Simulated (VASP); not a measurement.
CsI, 2 atoms in the cell. Symmetry: Pm-3m, No. 221, cubic system. Conventional cell: a = 4.666 Å, b = 4.666 Å, c = 4.666 Å, α = 90.00°, β = 90.00°, γ = 90.00°. Cs (site symmetry m-3m) has 8 I at 4.04 Å and 6 Cs at 4.67 Å within 5.3 Å. Within 5.3 Å of I (site symmetry m-3m) lie 8 Cs at 4.04 Å and 6 I at 4.67 Å. 

```yaml
Program: VASP 6.6.1
Task: single point
Functional: HSE06
Potentials_or_basis: VASP PAW PBE potentials, release 64 (Cs_sv, I)
Cutoff: 400 eV
k_mesh: 4 × 4 × 4
Occupations: gaussian, width 0.02 eV
Spin: no spin polarisation
Dipole_correction: no
Grid_for_exact_exchange_PRECFOCK: Normal
Further_INCAR_settings: ALGO = Normal; EDIFF = 1e-06; NBANDS = 15
Share_of_exact_exchange: 0.25
Screening_parameter: 0.2079 1/Å
```

Potentials or basis: VASP PAW PBE potentials, release 64 (Cs_sv, I).

Run with:

```console
$ cat potpaw_PBE.64/Cs_sv/POTCAR potpaw_PBE.64/I/POTCAR > POTCAR
$ cp INCAR.step1 INCAR
$ mpirun -np 1 vasp_std > vasp.out
$ cp INCAR.step2 INCAR
$ mpirun -np 1 vasp_std > vasp.out
```

Hardware: 1 thread of Oxide Virtual Turin-like Processor (shared host).

Task: Estimate the wall time of this run.

Result: It took 12 min on 1 thread of Oxide Virtual Turin-like Processor, on a shared host, peak memory 0.25 GiB. Counts: k points 10.
